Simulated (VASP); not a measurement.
# ZrBr (R-3m) in VASP: notebook, part 2 of 2

VASP 6.6.1. Earlier steps stand in the parts before.

### 4 Single point, LDA (25.36 Å³/atom)

This run uses another cell than the first one, of 25.36 Å³/atom.

INCAR

```
PREC = Accurate
ENCUT = 520
EDIFF = 1E-7
ISMEAR = -1
SIGMA = 0.02
LREAL = F
LASPH = T
NELM = 100
ALGO = Normal
ISIF = 2
LWAVE = F
LCHARG = F
NBANDS = 27
```

KPOINTS

```
Automatic mesh
0
Gamma
  10 10 10
```

POSCAR

```
ZrBr
1.0
    1.7631514035      1.0179559374      9.4189686933
   -1.7631514035      1.0179559374      9.4189686933
    0.0000000000     -2.0359118749      9.4189686933
Zr Br
2 2
Direct
    0.2092000000      0.2092000000      0.2092000000
    0.7908000000      0.7908000000      0.7908000000
    0.3917000000      0.3917000000      0.3917000000
    0.6083000000      0.6083000000      0.6083000000
```

Potentials or basis: VASP PAW LDA potentials, release 64 (Zr_sv, Br).

Started as:

```bash
cat potpaw_LDA.64/Zr_sv/POTCAR potpaw_LDA.64/Br/POTCAR > POTCAR
mpirun -np 1 vasp_std > vasp.out
```

OUTCAR:

```text
PREC = Accurate
   ENCUT = 520
   EDIFF = 1E-7
   ISMEAR = -1
   LREAL = F
   LASPH = T
   NELM = 100
   ISIF = 2

 ion  position               nearest neighbor table
   1  0.209  0.209  0.209-   4 2.76   4 2.76   4 2.76   2 3.15   2 3.15   2 3.15
   2  0.791  0.791  0.791-   3 2.76   3 2.76   3 2.76   1 3.15   1 3.15   1 3.15
   3  0.392  0.392  0.392-   2 2.76   2 2.76   2 2.76
   4  0.608  0.608  0.608-   1 2.76   1 2.76   1 2.76

  LATTYP: Found a trigonal (rhomboedric) cell.
 ALAT       =     9.6364883857
 COS(alpha) =     0.9330467589

  Lattice vectors:

 A1 = (   1.7631514035,   1.0179559374,   9.4189686933)
 A2 = (  -1.7631514035,   1.0179559374,   9.4189686933)
 A3 = (   0.0000000000,  -2.0359118749,   9.4189686933)

Analysis of symmetry for initial positions (statically):
=====================================================================
 Subroutine PRICEL returns:
 Original cell was already a primitive cell.

 Routine SETGRP: Setting up the symmetry group for a
 trigonal (rhombohedral) supercell.

[... 168 lines left out ...]

 E-fermi :   6.4199     XC(G=0): -10.1626

 val. band max:        6.4170092816   @ k =  -0.3000  -0.3000   0.2000
 cond. band min:       6.4202914778   @ k =  -0.4000  -0.4000   0.1000
 fundamental gap:      0.0032821962
 Fermi energy:         6.4199093300

 k-point     1 :       0.0000    0.0000    0.0000
  band No.  band energies     occupation
      1     -42.8696      2.00000
      2     -42.7881      2.00000
      3     -21.3320      2.00000
      4     -20.8908      2.00000
      5     -20.8626      2.00000
      6     -20.8626      2.00000
[... 709 lines left out ...]
     26       9.8425      0.00000
     27      10.7250      0.00000

 [... further k-points ...]

------------------------ aborting loop because EDIFF is reached ----------------------------------------

  FORCE on cell =-STRESS in cart. coord.  units (eV):
  Direction    XX          YY          ZZ          XY          YZ          ZX
  --------------------------------------------------------------------------------------
  -------------------------------------------------------------------------------------
  Total       -2.7901781     -2.7901781     -3.0143720      0.0000000      0.0000000      0.0000000
  in kB      -44.0726662    -44.0726662    -47.6139537      0.0000000      0.0000000      0.0000000
  external PRESSURE =     -45.2530953 kB  Pullay stress =       0.0000000 kB

 VOLUME and BASIS-vectors are now :
 -----------------------------------------------------------------------------
  energy-cutoff  :      520.00
  volume of cell :      101.43
      direct lattice vectors                 reciprocal lattice vectors
     1.763151403  1.017955937  9.418968693     0.283583134  0.163726799  0.035389579
    -1.763151403  1.017955937  9.418968693    -0.283583134  0.163726799  0.035389579
     0.000000000 -2.035911875  9.418968693     0.000000000 -0.327453597  0.035389579

 POSITION                                       TOTAL-FORCE (eV/Angst)
 -----------------------------------------------------------------------------------
      0.00000     -0.00000      5.91134         0.000000      0.000000     -0.447527
      0.00000     -0.00000     22.34556         0.000000     -0.000000      0.447527
      0.00000     -0.00000     11.06823         0.000000     -0.000000      0.252848
      0.00000     -0.00000     17.18868         0.000000      0.000000     -0.252848
 -----------------------------------------------------------------------------------
    total drift:                                0.000000     -0.000000      0.000000

  FREE ENERGIE OF THE ION-ELECTRON SYSTEM (eV)
  ---------------------------------------------------
  free  energy   TOTEN  =       -26.9867222282 eV

  energy  without entropy=      -26.9845670709  energy(sigma->0) =      -26.98564465
```

OSZICAR:

```text
N       E                     dE             d eps       ncg     rms          rms(c)
DAV:   1     0.331444946583E+03    0.33144E+03   -0.19203E+04  6272   0.132E+03
DAV:   2    -0.604759745223E+00   -0.33205E+03   -0.32447E+03  7533   0.355E+02
DAV:   3    -0.267085038497E+02   -0.26104E+02   -0.25860E+02 10085   0.810E+01
DAV:   4    -0.284380869629E+02   -0.17296E+01   -0.17258E+01  8701   0.183E+01
DAV:   5    -0.285163295334E+02   -0.78243E-01   -0.78233E-01  9241   0.291E+00    0.157E+01
DAV:   6    -0.272852739810E+02    0.12311E+01   -0.21287E+00  6711   0.794E+00    0.632E+00
DAV:   7    -0.269969469021E+02    0.28833E+00   -0.11857E+00  7821   0.498E+00    0.122E+00
DAV:   8    -0.269874113321E+02    0.95356E-02   -0.59237E-02  8752   0.169E+00    0.525E-01
DAV:   9    -0.269867581424E+02    0.65319E-03   -0.49375E-03  7479   0.446E-01    0.164E-01
DAV:  10    -0.269867227836E+02    0.35359E-04   -0.48346E-04  8483   0.131E-01    0.312E-02
DAV:  11    -0.269867194242E+02    0.33594E-05   -0.39702E-05  9190   0.391E-02    0.132E-02
DAV:  12    -0.269867220443E+02   -0.26201E-05   -0.10367E-05  8214   0.191E-02    0.376E-03
DAV:  13    -0.269867221514E+02   -0.10712E-06   -0.54289E-07  8414   0.541E-03    0.182E-03
DAV:  14    -0.269867222282E+02   -0.76711E-07   -0.13340E-07  5380   0.184E-03
   1 F= -.26986722E+02 E0= -.26985645E+02  d E =-.215516E-02
```

Wall time 54 min (1 thread of AMD EPYC 9755, shared host); peak memory 0.67 GiB.

Results:

```yaml
Free_energy: -26.9867 eV
Pressure: -4.5 GPa
Largest_force: 0.448 eV/Å
Band_gap_on_the_k_mesh: zero (bands 19 and 20 overlap by 0.26 eV)
```

Forces in eV/Å, atoms in the order of the input:
```
Zr   0.000  0.000 -0.448
Zr   0.000  0.000  0.448
Br   0.000  0.000  0.253
Br   0.000  0.000 -0.253
```

Caveat: the cell stands under tension.

### 5 Summary

| cell | gap on the mesh (eV) | pressure (GPa) | largest force (eV/Å) |
| --- | --- | --- | --- |
| a = 9.444 Å, angles 21.1°, 4 atoms | none | 0.2 | 0.50 |
| a = 9.541 Å, angles 21.1°, 4 atoms | none | -2.3 | 0.47 |
| a = 9.636 Å, angles 21.1°, 4 atoms | none | -4.5 | 0.45 |

Alike in all rows: task single point; level LDA; potentials or basis VASP PAW LDA potentials, release 64 (Zr_sv, Br); no spin polarisation; k mesh 10 × 10 × 10; cutoff (eV) 520; smearing fermi-dirac 0.02 eV.

Caveats: the cell stands under tension (at least some runs).

Absolute energies hang on the potentials; compare differences alone.

The gap in the log of VASP goes by the Fermi energy; the results here count the filled bands.